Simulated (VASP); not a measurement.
# Ga15H2N16 (a cell with a defect) in VASP: a series of runs

The runs below take Ga15H2N16 (a cell with a defect) through single point, with PBE.

All numbers are computed with VASP 6.6.1; they aren't measurements. Logs are shortened: lines on timing, memory, paths and dates and some standing lists are left out, and cuts for length are marked.

## 1. The cell of the first run

The cell holds a defect, 33 atoms: a = 6.437 Å, b = 6.437 Å, c = 10.487 Å, α = 90.00°, β = 90.00°, γ = 120.00°.

## 2. Single point, PBE

File INCAR:

```
SYSTEM = Ga15H2N16
PREC = Accurate
ENCUT = 520
EDIFF = 1E-6
ISMEAR = 0
SIGMA = 0.01
LREAL = Auto
LASPH = .True.
NELM = 120
ALGO = Normal
ISIF = 2
LWAVE = .False.
LCHARG = .False.
GGA = PE
NELECT = 276.0
NBANDS = 160
GGA_COMPAT = .False.
ISYM = -1
```

File KPOINTS:

```
explicit points
1
Reciprocal
  0.25000000   0.25000000   0.25000000 1
```

File POSCAR:

```
Ga15H2N16
1.0
    6.4372426918      0.0000000000      0.0000000000
   -3.2186213459      5.5748157015      0.0000000000
    0.0000000000      0.0000000000     10.4870679887
Ga N H
15 16 2
Direct
    0.3298279226      0.1609208976      0.2468772812
    0.1652570318      0.3381974039      0.5000469384
    0.3316684453      0.1662849729      0.7475842298
    0.1630498057      0.3348026961      0.9982321332
    0.3310216903      0.6619636889      0.2488618444
    0.1619649868      0.8296163107      0.5006616441
    0.3325831843      0.6670267210      0.7500112958
    0.1622672167      0.8332026536      0.9992101436
    0.8314763903      0.1614418237      0.2462617666
    0.8340813710      0.1654033073      0.7465730076
    0.6618671762      0.3336164654      0.9985951521
    0.8295984895      0.6558123671      0.2506427386
    0.6602619001      0.8255851111      0.5003667335
    0.8349661588      0.6702616788      0.7482557966
    0.6608323633      0.8314901664      0.9982032466
    0.3164186212      0.1617932038      0.4349997431
    0.1639880305      0.3286799390      0.1872959001
    0.3291193863      0.1671398856      0.9392241979
    0.1667165359      0.3344716491      0.6884382314
    0.3303610481      0.6672460975      0.4381087587
    0.1630402232      0.8269858021      0.1885806213
    0.3289375847      0.6669215832      0.9387387393
    0.1670022596      0.8342749745      0.6893141321
    0.8371479344      0.1604389230      0.4352931366
    0.6628950068      0.3262972601      0.1877231373
    0.8280231457      0.1662062785      0.9389432754
    0.6686743486      0.3364936368      0.7035580498
    0.8377495830      0.6815776279      0.4358366725
    0.6650231119      0.8277939960      0.1880417030
    0.8294261170      0.6671503504      0.9391551629
    0.6649199459      0.8332715080      0.6889677395
    0.4913590968      0.2654715229      0.4671467528
    0.7589092573      0.2551848166      0.4687978505
```

Potentials or basis: VASP PAW PBE potentials, release 64 (Ga_d, N, H).

Command:

```sh
$ cat potpaw_PBE.64/Ga_d/POTCAR potpaw_PBE.64/N/POTCAR potpaw_PBE.64/H/POTCAR > POTCAR
$ mpirun -np 1 vasp_std > vasp.out
```

OUTCAR:

```text
SYSTEM = Ga15H2N16
   PREC = Accurate
   ENCUT = 520
   EDIFF = 1E-6
   ISMEAR = 0
   LREAL = Auto
   LASPH = .True.
   NELM = 120
   ISIF = 2
   GGA = PE
   NELECT = 276.0
   ISYM = -1

 ion  position               nearest neighbor table
   1  0.330  0.161  0.247-  25 1.96  21 1.96  17 1.96  16 1.97
   2  0.165  0.338  0.500-  20 1.95  16 1.95  24 1.95  19 1.98
   3  0.332  0.166  0.748-  27 1.93  23 1.95  19 1.96  18 2.01
   4  0.163  0.335  0.998-  22 1.95  18 1.96  26 1.97  17 1.98
   5  0.331  0.662  0.249-  21 1.96  17 1.97  29 1.97  20 1.98
   6  0.162  0.830  0.501-  28 1.93  20 1.96  16 1.98  23 1.98
[... 18 lines left out ...]
  25  0.663  0.326  0.188-  12 1.95   9 1.96   1 1.96  11 1.98
  26  0.828  0.166  0.939-  11 1.96  15 1.97   4 1.97  10 2.02
  27  0.669  0.336  0.704-  14 1.92  10 1.93   3 1.93
  28  0.838  0.682  0.436-  13 1.92   6 1.93  12 1.95
  29  0.665  0.828  0.188-   9 1.96   5 1.97  12 1.99  15 1.99
  30  0.829  0.667  0.939-  15 1.96   8 1.96  11 1.96  14 2.00
  31  0.665  0.833  0.689-  10 1.95  14 1.96   7 1.96  13 1.98
  32  0.491  0.265  0.467-  16 1.04
  33  0.759  0.255  0.469-  24 1.03

IMPORTANT INFORMATION: All symmetrisations will be switched off!
NOSYMM: (Re-)initialisation of all symmetry stuff for point group C_1.

----------------------------------------------------------------------------------------

                                     Primitive cell

  volume of cell :     376.3436

  direct lattice vectors                    reciprocal lattice vectors
     6.437242692  0.000000000  0.000000000     0.155346015  0.089689064  0.000000000
    -3.218621346  5.574815702  0.000000000     0.000000000  0.179378127  0.000000000
     0.000000000  0.000000000 10.487067989     0.000000000  0.000000000  0.095355537

  length of vectors
     6.437242692  6.437242692 10.487067989     0.179378127  0.179378127  0.095355537

  position of ions in fractional coordinates (direct lattice)
     0.329827923  0.160920898  0.246877281
     0.165257032  0.338197404  0.500046938
     0.331668445  0.166284973  0.747584230
     0.163049806  0.334802696  0.998232133
     0.331021690  0.661963689  0.248861844
     0.161964987  0.829616311  0.500661644
[... 25 lines left out ...]
     0.491359097  0.265471523  0.467146753
     0.758909257  0.255184817  0.468797851

  ion indices of the primitive-cell ions
   primitive index   ion index
                 1           1
                 2           2
                 3           3
                 4           4
                 5           5
                 6           6
[... 25 lines left out ...]
                32          32
                33          33

----------------------------------------------------------------------------------------

 KPOINTS: explicit points

Read explicit list of k-points.

 Found      1 k-points:

 Following reciprocal coordinates:
            Coordinates               Weight
  0.250000  0.250000  0.250000      1.000000
   k-points           NKPTS =      1   k-points in BZ     NKDIM =      1   number of bands    NBANDS=    160
   number of dos      NEDOS =    301   number of ions     NIONS =     33
   total plane-waves  NPLWV = 184320
   dimension x,y,z NGX =    48 NGY =   48 NGZ =   80
   dimension x,y,z NGXF=    96 NGYF=   96 NGZF=  160
   ions per type =              15  16   2
   NGX,Y,Z   is equivalent  to a cutoff of  12.40, 12.40, 12.68 a.u.
   NGXF,Y,Z  is equivalent  to a cutoff of  24.79, 24.79, 25.36 a.u.
 SYSTEM =  Ga15H2N16
   PREC   = accura    normal or accurate (medium, high low for compatibility)
   ISTART =      0    job   : 0-new  1-cont  2-samecut
   ICHARG =      2    charge: 1-file 2-atom 10-const
   ISPIN  =      1    spin polarized calculation?
   LNONCOLLINEAR =      F non collinear calculations
   LSORBIT =      F    spin-orbit coupling
   LASPH  =      T    aspherical Exc in radial PAW
   ENCUT  =  520.0 eV  38.22 Ry    6.18 a.u.  11.97 11.97 19.50*2*pi/ulx,y,z
   NELM   =    120;   NELMIN=  2; NELMDL= -5     # of ELM steps
   EDIFF  = 0.1E-05   stopping-criterion for ELM
   LREAL  =      T    real-space projection
   EDIFFG = 0.1E-04   stopping-criterion for IOM
   NSW    =      0    number of steps for IOM
   IBRION =     -1    ionic relax: 0-MD 1-quasi-New 2-CG
   NFREE  =      0    steps in history (QN), initial steepest desc. (CG)
   ISIF   =      2    stress and relaxation
   ISYM   =     -1    0-nonsym 1-usesym 2-fastsym
   POTIM  = 0.5000    time-step for ionic-motion
   TEBEG  =    0.0;   TEEND  =   0.0 temperature during run
   PSTRESS=    0.0 pullay stress
   NELECT =     276.0000    total number of electrons
   NUPDOWN=      -1.0000    fix difference up-down
   EMIN   =  10.00;   EMAX   =-10.00  energy-range for DOS
   EFERMI =   0.00;   METHOD = LEGACY
   ISMEAR =     0;   SIGMA  =   0.01  broadening in eV -4-tet -1-fermi 0-gaus
   EFERMI_NEDOS =   21; number of points for ismear=-14 and -15
   IALGO  =     38    algorithm
   IMIX   =      4    mixing-type and parameters
     AMIX     =   0.40;   BMIX     =  1.00
     AMIX_MAG =   1.60;   BMIX_MAG =  1.00
  volume/ion in A,a.u.               =      11.40        76.96
  Fermi-wavevector in a.u.,A,eV,Ry     =   1.476329  2.789857 29.654525  2.179546
  Thomas-Fermi vector in A             =   2.590869
   LORBIT       =      0    0 simple, 1 ext, 2 COOP (PROOUT), +10 PAW based schemes
   GGA     = PE    functional components
   LHFCALC =     F    Hartree Fock is set to
   AEXX    =    0.0000 exact exchange contribution
   IVDW    =     0    specifies the selected vdW correction
   LEPSILON=     F    determine dielectric tensor
   LRPA    =     F    only Hartree local field effects (RPA)
 non-spin polarized calculation
 Gauss-broadening in eV      SIGMA  =   0.01
  energy-cutoff  :      520.00
  volume of cell :      376.34
 maximum number of plane-waves:     10144
 NGX is ok and might be reduce to    48
   NGX = 23   NGY = 23   NGZ = 39

 number of electron     276.0000000 magnetization

 Free energy of the ion-electron system (eV)
  ---------------------------------------------------
  ext. energy  EPLUGINS =         0.00000000
  ---------------------------------------------------
  free energy    TOTEN  =      -203.94167326 eV

  energy without entropy =     -203.94167326  energy(sigma->0) =     -203.94167326

 E-fermi :   3.9437     XC(G=0): -11.2886

 val. band max:        3.8474225170   @ k =   0.2500   0.2500   0.2500
 cond. band min:       4.2490483555   @ k =   0.2500   0.2500   0.2500
 fundamental gap:      0.4016258385
 Fermi energy:         3.9436710151

 k-point     1 :       0.2500    0.2500    0.2500
  band No.  band energies     occupation
      1     -11.1681      2.00000
      2     -10.8668      2.00000
      3     -10.7094      2.00000
      4     -10.5346      2.00000
      5     -10.4724      2.00000
      6     -10.4348      2.00000
[... 142 lines left out ...]
    149      10.6414      0.00000
    150      10.6739      0.00000
 [bands above 150 left out]

------------------------ aborting loop because EDIFF is reached ----------------------------------------

  FORCE on cell =-STRESS in cart. coord.  units (eV):
  Direction    XX          YY          ZZ          XY          YZ          ZX
  --------------------------------------------------------------------------------------
  -------------------------------------------------------------------------------------
  Total       -5.1427480    -13.9617776     -8.4319405     -5.2133613      3.3820585      0.5148000
  in kB      -21.8938102    -59.4383597    -35.8966265    -22.1944263     14.3981675      2.1916169
  external PRESSURE =     -39.0762655 kB  Pullay stress =       0.0000000 kB

 VOLUME and BASIS-vectors are now :
 -----------------------------------------------------------------------------
  energy-cutoff  :      520.00
  volume of cell :      376.34
      direct lattice vectors                 reciprocal lattice vectors
     6.437242692  0.000000000  0.000000000     0.155346015  0.089689064  0.000000000
    -3.218621346  5.574815702  0.000000000     0.000000000  0.179378127  0.000000000
     0.000000000  0.000000000 10.487067989     0.000000000  0.000000000  0.095355537

 POSITION                                       TOTAL-FORCE (eV/Angst)
 -----------------------------------------------------------------------------------
      1.60524      0.89710      2.58902        -0.007912     -0.000836     -0.000778
     -0.02473      1.88539      5.24403         0.006417     -0.013776     -0.001895
      1.59982      0.92701      7.83997         0.000413     -0.001445     -0.009701
     -0.02801      1.86646     10.46853        -0.002526      0.005584      0.001151
      0.00026      3.69033      2.60983        -0.006604      0.007695      0.001320
     -1.62761      4.62496      5.25047        -0.008030     -0.002323     -0.004325
[... 25 lines left out ...]
      2.30855      1.47995      4.89900        -0.007949     -0.004593     -0.004515
      4.06394      1.42261      4.91631         0.007743      0.000883     -0.003821
 -----------------------------------------------------------------------------------
    total drift:                                0.002701      0.012083     -0.002986

  FREE ENERGIE OF THE ION-ELECTRON SYSTEM (eV)
  ---------------------------------------------------
  free  energy   TOTEN  =      -203.9416732553 eV

  energy  without entropy=     -203.9416732553  energy(sigma->0) =     -203.94167326
```

Run time: 7 min. Hardware: 1 thread of AMD EPYC 7R13, shared host; peak memory 0.45 GiB.

Results:

```
Free energy   : -203.9417 eV
Largest force : 0.027 eV/Å
```

Forces in eV/Å, atoms in the order of the input:
```
Ga  -0.008 -0.001 -0.001
Ga   0.006 -0.014 -0.002
Ga   0.000 -0.001 -0.010
Ga  -0.003  0.006  0.001
Ga  -0.007  0.008  0.001
Ga  -0.008 -0.002 -0.004
Ga  -0.002 -0.001 -0.006
Ga   0.001 -0.002  0.002
Ga   0.002  0.000  0.001
Ga  -0.004  0.005 -0.010
Ga  -0.001  0.003 -0.002
Ga  -0.006 -0.002  0.008
Ga   0.008 -0.006 -0.003
Ga   0.000 -0.005 -0.012
Ga  -0.001  0.000 -0.001
N    0.010  0.014  0.021
N    0.006 -0.001 -0.005
N    0.000  0.000  0.000
N   -0.001 -0.002 -0.002
N    0.004  0.000  0.006
N    0.005 -0.004 -0.005
N    0.001 -0.002 -0.002
N    0.001  0.001 -0.001
N   -0.015  0.007  0.013
N    0.004  0.000  0.005
N    0.002 -0.001  0.000
N    0.001  0.002  0.004
N    0.001  0.001  0.007
N    0.001 -0.002 -0.001
N    0.001  0.000  0.004
N    0.003  0.001  0.001
H   -0.008 -0.005 -0.005
H    0.008  0.001 -0.004
```

Caveat: the cell carries a net charge on a neutralising background, which shifts energy and pressure; the cell is charged against a uniform background, so pressure and absolute levels hang on convention.

(Continued in part 2 of 2.)
